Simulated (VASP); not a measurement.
# Co (Im-3m) in VASP: further runs

The runs below take Co through single point, with BLYP.

Everything below comes from runs of VASP 6.6.1. Logs are shortened: lines on timing, memory, paths and dates and some standing lists are left out, and cuts for length are marked.

**1. The cell of the first run**

The structure is cubic, space group Im-3m (No. 229). Conventional cell: a = 2.731 Å, b = 2.731 Å, c = 2.731 Å, α = 90.00°, β = 90.00°, γ = 90.00°. Co (site symmetry m-3m) has 14 Co at 2.36 to 2.73 Å within 3.1 Å.

**2. Single point, BLYP (volume scaled by 0.92)**

The input, INCAR:

```
PREC = Accurate
ENCUT = 520
EDIFF = 1E-6
ISMEAR = -1
SIGMA = 0.1
LREAL = F
LASPH = T
NELM = 100
ALGO = Normal
ISIF = 2
LWAVE = F
LCHARG = T
GGA = B5
ALDAX = 1.0
AGGAX = 1.0
AGGAC = 1.0
ALDAC = 0.0
LELF = T
LVHAR = T
NBANDS = 10
```

The input, KPOINTS:

```
Automatic mesh
0
Gamma
  18 18 18
```

The input, POSCAR:

```
Co
1.0
   -1.3652513962      1.3652513962      1.3652513962
    1.3652513962     -1.3652513962      1.3652513962
    1.3652513962      1.3652513962     -1.3652513962
Co
1
Direct
    0.0000000000      0.0000000000      0.0000000000
```

Potentials or basis: VASP PAW PBE potentials, release 64 (Co).

Command:

```
$ cat potpaw_PBE.64/Co/POTCAR > POTCAR
$ mpirun -np 1 vasp_std > vasp.out
```

OUTCAR:

```text
PREC = Accurate
   ENCUT = 520
   EDIFF = 1E-6
   ISMEAR = -1
   LREAL = F
   LASPH = T
   NELM = 100
   ISIF = 2
   GGA = B5

 ion  position               nearest neighbor table
   1  0.000  0.000  0.000-

  LATTYP: Found a body centered cubic cell.
 ALAT       =     2.7305027924

  Lattice vectors:

 A1 = (  -1.3652513962,   1.3652513962,   1.3652513962)
 A2 = (   1.3652513962,  -1.3652513962,   1.3652513962)
 A3 = (   1.3652513962,   1.3652513962,  -1.3652513962)

Analysis of symmetry for initial positions (statically):
=====================================================================
 Subroutine PRICEL returns:
 Original cell was already a primitive cell.

 Routine SETGRP: Setting up the symmetry group for a
 body centered cubic supercell.

 Subroutine GETGRP returns: Found 48 space group operations
 (whereof 48 operations were pure point group operations)
 out of a pool of 48 trial point group operations.

The static configuration has the point symmetry O_h .

Analysis of symmetry for dynamics (positions and initial velocities):
=====================================================================
 Subroutine PRICEL returns:
 Original cell was already a primitive cell.

 Routine SETGRP: Setting up the symmetry group for a
 body centered cubic supercell.

 Subroutine GETGRP returns: Found 48 space group operations
 (whereof 48 operations were pure point group operations)
 out of a pool of 48 trial point group operations.

The dynamic configuration has the point symmetry O_h .

 Subroutine INISYM returns: Found 48 space group operations
 (whereof 48 operations are pure point group operations),
 and found     1 'primitive' translations

----------------------------------------------------------------------------------------

                                     Primitive cell

  volume of cell :      10.1788

  direct lattice vectors                    reciprocal lattice vectors
    -1.365251396  1.365251396  1.365251396     0.000000000  0.366232916  0.366232916
     1.365251396 -1.365251396  1.365251396     0.366232916  0.000000000  0.366232916
     1.365251396  1.365251396 -1.365251396     0.366232916  0.366232916  0.000000000

  length of vectors
     2.364684783  2.364684783  2.364684783     0.517931557  0.517931557  0.517931557

  position of ions in fractional coordinates (direct lattice)
     0.000000000  0.000000000  0.000000000

  ion indices of the primitive-cell ions
   primitive index   ion index
                 1           1

----------------------------------------------------------------------------------------

 KPOINTS: Automatic mesh

Automatic generation of k-mesh.
 Grid dimensions read from file:
 generate k-points for:   18   18   18

 Generating k-lattice:

  Cartesian coordinates                     Fractional coordinates (reciprocal lattice)
     0.000000000  0.020346273  0.020346273     0.055555556  0.000000000  0.000000000
     0.020346273  0.000000000  0.020346273     0.000000000  0.055555556  0.000000000
     0.020346273  0.020346273  0.000000000     0.000000000  0.000000000  0.055555556

  Length of vectors
     0.028773975  0.028773975  0.028773975

  Shift w.r.t. Gamma in fractional coordinates (k-lattice)
     0.000000000  0.000000000  0.000000000

 Subroutine IBZKPT returns following result:
 ===========================================

 Found    195 irreducible k-points:

 Following reciprocal coordinates:
            Coordinates               Weight
  0.000000  0.000000  0.000000      1.000000
  0.055556  0.000000  0.000000     12.000000
  0.111111  0.000000  0.000000     12.000000
  0.166667  0.000000  0.000000     12.000000
  0.222222  0.000000  0.000000     12.000000
  0.277778  0.000000  0.000000     12.000000
[... 16 lines left out ...]
  0.333333  0.111111 -0.000000     48.000000
  0.388889  0.111111  0.000000     48.000000
 [... further k-points ...]
   k-points           NKPTS =    195   k-points in BZ     NKDIM =    195   number of bands    NBANDS=     10
   number of dos      NEDOS =    301   number of ions     NIONS =      1
   total plane-waves  NPLWV =   5832
   dimension x,y,z NGX =    18 NGY =   18 NGZ =   18
   dimension x,y,z NGXF=    36 NGYF=   36 NGZF=   36
   ions per type =               1
   NGX,Y,Z   is equivalent  to a cutoff of  12.65, 12.65, 12.65 a.u.
   NGXF,Y,Z  is equivalent  to a cutoff of  25.31, 25.31, 25.31 a.u.
 SYSTEM =  unknown system
   PREC   = accura    normal or accurate (medium, high low for compatibility)
   ISTART =      0    job   : 0-new  1-cont  2-samecut
   ICHARG =      2    charge: 1-file 2-atom 10-const
   ISPIN  =      1    spin polarized calculation?
   LNONCOLLINEAR =      F non collinear calculations
   LSORBIT =      F    spin-orbit coupling
   LASPH  =      T    aspherical Exc in radial PAW
   ENCUT  =  520.0 eV  38.22 Ry    6.18 a.u.   4.40  4.40  4.40*2*pi/ulx,y,z
   NELM   =    100;   NELMIN=  2; NELMDL= -5     # of ELM steps
   EDIFF  = 0.1E-05   stopping-criterion for ELM
   LREAL  =      F    real-space projection
   EDIFFG = 0.1E-04   stopping-criterion for IOM
   NSW    =      0    number of steps for IOM
   IBRION =     -1    ionic relax: 0-MD 1-quasi-New 2-CG
   NFREE  =      0    steps in history (QN), initial steepest desc. (CG)
   ISIF   =      2    stress and relaxation
   ISYM   =      2    0-nonsym 1-usesym 2-fastsym
   POTIM  = 0.5000    time-step for ionic-motion
   TEBEG  =    0.0;   TEEND  =   0.0 temperature during run
   PSTRESS=    0.0 pullay stress
   NELECT =       9.0000    total number of electrons
   NUPDOWN=      -1.0000    fix difference up-down
   EMIN   =  10.00;   EMAX   =-10.00  energy-range for DOS
   EFERMI =   0.00;   METHOD = LEGACY
   ISMEAR =    -1;   SIGMA  =   0.10  broadening in eV -4-tet -1-fermi 0-gaus
   EFERMI_NEDOS =   21; number of points for ismear=-14 and -15
   IALGO  =     38    algorithm
   IMIX   =      4    mixing-type and parameters
     AMIX     =   0.40;   BMIX     =  1.00
     AMIX_MAG =   1.60;   BMIX_MAG =  1.00
  volume/ion in A,a.u.               =      10.18        68.69
  Fermi-wavevector in a.u.,A,eV,Ry     =   1.571290  2.969308 33.592139  2.468953
  Thomas-Fermi vector in A             =   2.672896
   LORBIT       =      0    0 simple, 1 ext, 2 COOP (PROOUT), +10 PAW based schemes
   GGA     = B5    functional components
   LHFCALC =     F    Hartree Fock is set to
   AEXX    =    0.0000 exact exchange contribution
   IVDW    =     0    specifies the selected vdW correction
   LEPSILON=     F    determine dielectric tensor
   LRPA    =     F    only Hartree local field effects (RPA)
 non-spin polarized calculation
  energy-cutoff  :      520.00
  volume of cell :       10.18
 maximum number of plane-waves:       281
 NGX is ok and might be reduce to    18
   NGX =  9   NGY =  9   NGZ =  9

 number of electron       8.9999999 magnetization

 Free energy of the ion-electron system (eV)
  ---------------------------------------------------
  ext. energy  EPLUGINS =         0.00000000
  ---------------------------------------------------
  free energy    TOTEN  =        -5.64392800 eV

  energy without entropy =       -5.53783156  energy(sigma->0) =       -5.59087978

 E-fermi :  11.5463     XC(G=0): -13.1860

 val. band max:       11.5457896258   @ k =  -0.3333   0.3333   0.3333
 cond. band min:      11.5467539172   @ k =   0.2778   0.1667   0.0000
 fundamental gap:      0.0009642914
 Fermi energy:        11.5462591777

 k-point     1 :       0.0000    0.0000    0.0000
  band No.  band energies     occupation
      1       2.5726      2.00000
      2       9.6149      2.00000
      3       9.6149      2.00000
      4       9.6149      2.00000
      5      11.2411      1.90971
      6      11.2411      1.90971
      7      38.2959      0.00000
      8      38.2959      0.00000
      9      38.2959      0.00000
     10      44.2453      0.00000

 k-point     2 :       0.0556    0.0000    0.0000
  band No.  band energies     occupation
      1       2.7098      2.00000
      2       9.5766      2.00000
      3       9.6115      2.00000
      4       9.6885      2.00000
      5      11.2012      1.93852
      6      11.2441      1.90712
      7      37.4601      0.00000
      8      38.1264      0.00000
      9      38.2230      0.00000
     10      43.4444      0.00000

 k-point     3 :       0.1111    0.0000    0.0000
  band No.  band energies     occupation
      1       3.1138      2.00000
      2       9.4676      2.00000
      3       9.5923      2.00000
      4       9.9041      2.00000
      5      11.1048      1.97609
      6      11.2537      1.89815
      7      35.4338      0.00000
      8      37.4823      0.00000
      9      38.0386      0.00000
     10      42.2803      0.00000

 k-point     4 :       0.1667    0.0000    0.0000
  band No.  band energies     occupation
      1       3.7582      2.00000
      2       9.3034      2.00000
      3       9.5394      2.00000
      4      10.2453      2.00000
      5      11.0115      1.99053
      6      11.2719      1.87912
      7      32.8475      0.00000
      8      36.3488      0.00000
      9      37.8069      0.00000
     10      40.2363      0.00000
[... 222 lines left out ...]
 k-point    22 :       0.2778    0.1111    0.0000
  band No.  band energies     occupation
      1       6.5281      2.00000
      2       8.7339      2.00000
      3       9.3989      2.00000
      4      11.0028      1.99131
      5      11.4778      1.32948
      6      12.2276      0.00220
      7      24.8621      0.00000
      8      30.1893      0.00000
      9      33.9809      0.00000
     10      38.6745      0.00000

 k-point    23 :       0.3333    0.1111   -0.0000
  band No.  band energies     occupation
      1       6.8943      2.00000
      2       8.5963      2.00000
      3       9.8729      2.00000
      4      11.1086      1.97519
      5      11.5730      0.86729
      6      12.9544      0.00000
      7      22.4556      0.00000
      8      29.4946      0.00000
      9      33.0772      0.00000
     10      38.5835      0.00000

 k-point    24 :       0.3889    0.1111    0.0000
  band No.  band energies     occupation
      1       6.9961      2.00000
      2       8.5106      2.00000
      3      10.3328      1.99999
      4      11.1657      1.95647
      5      11.7226      0.29282
      6      13.7380      0.00000
      7      20.5464      0.00000
      8      29.0542      0.00000
      9      32.5089      0.00000
     10      38.5262      0.00000

 [... further k-points ...]
[... 5 lines left out ...]
  --------------------------------------------------------------------------------------
  -------------------------------------------------------------------------------------
  Total        1.2992297      1.2992297      1.2992297     -0.0000000     -0.0000000      0.0000000
  in kB      204.5025023    204.5025023    204.5025023     -0.0000000     -0.0000000      0.0000000
  external PRESSURE =     204.5025023 kB  Pullay stress =       0.0000000 kB

 VOLUME and BASIS-vectors are now :
 -----------------------------------------------------------------------------
  energy-cutoff  :      520.00
  volume of cell :       10.18
      direct lattice vectors                 reciprocal lattice vectors
    -1.365251396  1.365251396  1.365251396     0.000000000  0.366232916  0.366232916
     1.365251396 -1.365251396  1.365251396     0.366232916  0.000000000  0.366232916
     1.365251396  1.365251396 -1.365251396     0.366232916  0.366232916  0.000000000

 POSITION                                       TOTAL-FORCE (eV/Angst)
 -----------------------------------------------------------------------------------
      0.00000      0.00000      0.00000        -0.000000      0.000000     -0.000000
 -----------------------------------------------------------------------------------
    total drift:                                0.000000      0.000000      0.000000

  FREE ENERGIE OF THE ION-ELECTRON SYSTEM (eV)
  ---------------------------------------------------
  free  energy   TOTEN  =        -5.6439280043 eV

  energy  without entropy=       -5.5378315587  energy(sigma->0) =       -5.59087978
```

It took 12 s on 1 thread of Intel Xeon 6975P-C, shared host; peak memory 0.14 GiB.

What came out:

| Property | Result |
| --- | --- |
| Free energy | -5.6439 eV |
| Pressure | 20.5 GPa |

Levels at points of the mesh, in eV from the Fermi level:
| k point | band 3 | band 4 | band 5 | band 6 | band 7 | band 8 |
| --- | --- | --- | --- | --- | --- | --- |
| (0.00, 0.00, 0.00) | -1.93 | -1.93 | -0.31 | -0.31 | 26.75 | 26.75 |
| (0.50, 0.00, 0.00) | -0.34 | -0.09 | 0.63 | 0.96 | 8.13 | 19.72 |
| (0.50, 0.50, 0.50) | 0.67 | 0.67 | 0.67 | 10.67 | 10.67 | 10.67 |

Caveat: the PAW data sets were made with another functional, which shifts forces and pressure a little; the run has no spin polarisation. Spin polarisation is off, so any magnetic state and its effect on volume and gap are missing.

**3. Single point, BLYP (volume scaled by 0.96)**

The input, INCAR:

```
SYSTEM = Co
PREC = Accurate
ENCUT = 520
EDIFF = 1E-7
ISMEAR = -1
SIGMA = 0.1
LREAL = .FALSE.
LASPH = .TRUE.
NELM = 80
ALGO = Normal
ISIF = 2
LWAVE = .FALSE.
LCHARG = .TRUE.
GGA = B5
ALDAX = 1.0
AGGAX = 1.0
AGGAC = 1.0
ALDAC = 0.0
LELF = .TRUE.
LVHAR = .TRUE.
NBANDS = 10
```

The input, KPOINTS:

```
Automatic mesh
0
G
  18 18 18
  0 0 0
```

The input, POSCAR:

```
Co
1.0
   -1.3847576230      1.3847576230      1.3847576230
    1.3847576230     -1.3847576230      1.3847576230
    1.3847576230      1.3847576230     -1.3847576230
Co
1
Direct
    0.0000000000      0.0000000000      0.0000000000
```

Potentials or basis: VASP PAW PBE potentials, release 64 (Co).

Command:

```
$ cat potpaw_PBE.64/Co/POTCAR > POTCAR
$ mpirun -np 1 vasp_std > vasp.out
```

OUTCAR:

```text
SYSTEM = Co
   PREC = Accurate
   ENCUT = 520
   EDIFF = 1E-7
   ISMEAR = -1
   LREAL = .FALSE.
   LASPH = .TRUE.
   NELM = 80
   ISIF = 2
   GGA = B5

 ion  position               nearest neighbor table
   1  0.000  0.000  0.000-

  LATTYP: Found a body centered cubic cell.
 ALAT       =     2.7695152460

  Lattice vectors:

 A1 = (  -1.3847576230,   1.3847576230,   1.3847576230)
 A2 = (   1.3847576230,  -1.3847576230,   1.3847576230)
 A3 = (   1.3847576230,   1.3847576230,  -1.3847576230)

Analysis of symmetry for initial positions (statically):
[... 481 lines left out ...]
      3       9.7435      1.99998
      4      10.5215      1.94675
      5      11.0453      0.32520
      6      12.9810      0.00000
      7      19.4967      0.00000
      8      27.9241      0.00000
      9      31.2507      0.00000
     10      37.1944      0.00000

 [... further k-points ...]
[... 5 lines left out ...]
  --------------------------------------------------------------------------------------
  -------------------------------------------------------------------------------------
  Total        0.5898975      0.5898975      0.5898975     -0.0000000      0.0000000     -0.0000000
  in kB       88.9827552     88.9827552     88.9827552     -0.0000000      0.0000000     -0.0000000
  external PRESSURE =      88.9827552 kB  Pullay stress =       0.0000000 kB

 VOLUME and BASIS-vectors are now :
 -----------------------------------------------------------------------------
  energy-cutoff  :      520.00
  volume of cell :       10.62
      direct lattice vectors                 reciprocal lattice vectors
    -1.384757623  1.384757623  1.384757623     0.000000000  0.361074019  0.361074019
     1.384757623 -1.384757623  1.384757623     0.361074019  0.000000000  0.361074019
     1.384757623  1.384757623 -1.384757623     0.361074019  0.361074019  0.000000000

 POSITION                                       TOTAL-FORCE (eV/Angst)
 -----------------------------------------------------------------------------------
      0.00000      0.00000      0.00000        -0.000000     -0.000000      0.000000
 -----------------------------------------------------------------------------------
    total drift:                                0.000000      0.000000      0.000000

  FREE ENERGIE OF THE ION-ELECTRON SYSTEM (eV)
  ---------------------------------------------------
  free  energy   TOTEN  =        -5.6839104862 eV

  energy  without entropy=       -5.5725254176  energy(sigma->0) =       -5.62821795
```

OSZICAR:

```text
N       E                     dE             d eps       ncg     rms          rms(c)
DAV:   1     0.238718617551E+02    0.23872E+02   -0.41918E+03  3956   0.107E+03
DAV:   2    -0.595414205196E+01   -0.29826E+02   -0.28685E+02  3992   0.155E+02
DAV:   3    -0.664866051342E+01   -0.69452E+00   -0.68484E+00  4370   0.290E+01
DAV:   4    -0.665768677204E+01   -0.90263E-02   -0.90217E-02  4684   0.293E+00
DAV:   5    -0.665794192736E+01   -0.25516E-03   -0.25515E-03  4744   0.420E-01    0.934E+00
DAV:   6    -0.586527713263E+01    0.79266E+00   -0.10910E+01  4294   0.488E+01    0.323E+00
DAV:   7    -0.570065450953E+01    0.16462E+00   -0.13161E+00  4312   0.164E+01    0.140E+00
DAV:   8    -0.568563529613E+01    0.15019E-01   -0.20798E-02  5868   0.143E+00    0.402E-01
DAV:   9    -0.568389992098E+01    0.17354E-02   -0.12939E-03  5506   0.296E-01    0.585E-02
DAV:  10    -0.568391081094E+01   -0.10890E-04   -0.12132E-05  5226   0.318E-02    0.169E-02
DAV:  11    -0.568391028947E+01    0.52147E-06   -0.74187E-07  4386   0.141E-02    0.246E-03
DAV:  12    -0.568391042511E+01   -0.13564E-06   -0.77086E-09  2422   0.958E-04    0.807E-04
DAV:  13    -0.568391048623E+01   -0.61117E-07   -0.17626E-09  2080   0.425E-04
   1 F= -.56839105E+01 E0= -.56282180E+01  d E =-.111385E+00
```

stdout:

```text
POSCAR found type information on POSCAR Co
 POSCAR found :  1 types and       1 ions
 scaLAPACK will be used
 -----------------------------------------------------------------------------
|                                                                             |
|                                                                             |
|     You enforced a specific xc type in the INCAR file but a different       |
|     I HOPE YOU KNOW WHAT YOU ARE DOING!                                     |
|                                                                             |
 -----------------------------------------------------------------------------

 LDA part: xc-table for (Slater(with rela. corr.)+VWN5), standard interpolation
 POSCAR, INCAR and KPOINTS ok, starting setup
 FFT: planning ... GRIDC
 FFT: planning ... GRID_SOFT
 FFT: planning ... GRID
 WAVECAR not read
 entering main loop
```

Run time: 15 s. Hardware: 1 thread of Intel Xeon 6975P-C, shared host; peak memory 0.14 GiB.

What came out:

```
Free energy : -5.6839 eV
Pressure    : 8.9 GPa
```

Caveat: the PAW data sets were made with another functional, which shifts forces and pressure a little; the run has no spin polarisation. Spin polarisation is off, so any magnetic state and its effect on volume and gap are missing.

[end of part 1 of 2]
